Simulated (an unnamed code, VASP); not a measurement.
**Na7Cl8: VASP beside the unnamed code**

```
CELL_PARAMETERS angstrom
0.00000 5.69042 5.69042
5.69042 0.00000 5.69042
5.69042 5.69042 0.00000
ATOMIC_POSITIONS crystal
Na 0.00000 0.00000 0.50000
Na 0.00000 0.50000 0.00000
Na 0.00000 0.50000 0.50000
Na 0.50000 0.00000 0.00000
Na 0.50000 0.00000 0.50000
Na 0.50000 0.50000 0.00000
Na 0.50000 0.50000 0.50000
Cl 0.25000 0.25000 0.25000
Cl 0.25049 0.25049 0.74951
Cl 0.25049 0.74951 0.25049
Cl 0.25049 0.74951 0.74951
Cl 0.74951 0.25049 0.25049
Cl 0.74951 0.25049 0.74951
Cl 0.74951 0.74951 0.25049
Cl 0.75000 0.75000 0.75000
```

Alike in both runs: task single point; functional PBE; k mesh 4 × 4 × 4; occupations fermi-dirac, width 0.0539 eV; collinear spin.

|  | VASP | unnamed code |
| --- | --- | --- |
| version | VASP 6.6.1 | unnamed code |
| potentials or method | VASP PAW PBE potentials, release 64 (Na_pv, Cl) | PAW plane waves |
| plane-wave cutoff (eV) | 400 | 420 |
| valence electrons in the cell | 105 | 119 |

```tsv
	VASP	unnamed code	unnamed code less VASP
pressure (GPa)	-0.3	-0.1	+0.17
rms of the force components (eV/Å)	0.053	0.053	+0.0004
net moment per atom (μB)	0.05	0.05	-0.001
size of the moment on the site where the two differ most (μB)	0.09	0.10	+0.013
```

Site moments also hang on the region over which each program counts them. Atom by atom the forces differ by 0.000 eV/Å (rms over components). The functional is the same, so the differences come from potentials, cutoffs and numerics. VASP's potentials hold 105 valence electrons a cell and the unnamed code's 119, so a difference there can come from the potentials and not from the codes.
